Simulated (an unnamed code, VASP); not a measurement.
## BeTe: VASP beside the unnamed code

```
CELL_PARAMETERS angstrom
0.04532 2.83504 2.83504
2.83504 0.04532 2.83504
2.83504 2.83504 0.04532
ATOMIC_POSITIONS crystal
Be 0.00000 0.00000 0.00000
Te 0.25000 0.25000 0.25000
```

Change from the starting cell: strained cell.

Alike in both runs: task relaxation of the atoms; functional PBE; k mesh 9 × 9 × 9; occupations gaussian, width 0.02 eV; no spin polarisation.

|  | VASP | unnamed code |
| --- | --- | --- |
| version | VASP 6.6.1 | unnamed code |
| potentials or method | VASP PAW PBE potentials, release 64 (Be, Te) | scalar-relativistic, plane waves, PAW |
| plane-wave cutoff (eV) | 520 | 420 |
| valence electrons in the cell | 8 | 18 |

|  | VASP | unnamed code | unnamed code less VASP |
| --- | --- | --- | --- |
| gap on the k mesh at the Fermi level, each at its own relaxed structure (eV) | 1.91 | 1.93 | +0.015 |

VASP's potentials hold 8 valence electrons a cell and the unnamed code's 18, so a difference there can come from the potentials and not from the codes. The unnamed code's warnings: stress scf threshold loose.

Neither program's run includes spin-orbit coupling.

How long it took:

|  | VASP | unnamed code |
| --- | --- | --- |
| wall time | not given | 2.6 s |
| run on | 1 core | 4 threads |
| processor | virtual AMD Turin | Intel Xeon 6975P-C (Granite Rapids) |
| launch command | `mpirun -np 1 vasp_std > vasp.out` | `dft run input.yaml --threads 4 --pin off --max-ram 10240MiB --backend cpu --events-out ev --progress --plain --runs-dir out` |

Each run was timed once on a shared host, so it is rough. The unnamed code's time covers its whole relaxation, of 4 steps. The unnamed code was a development build.
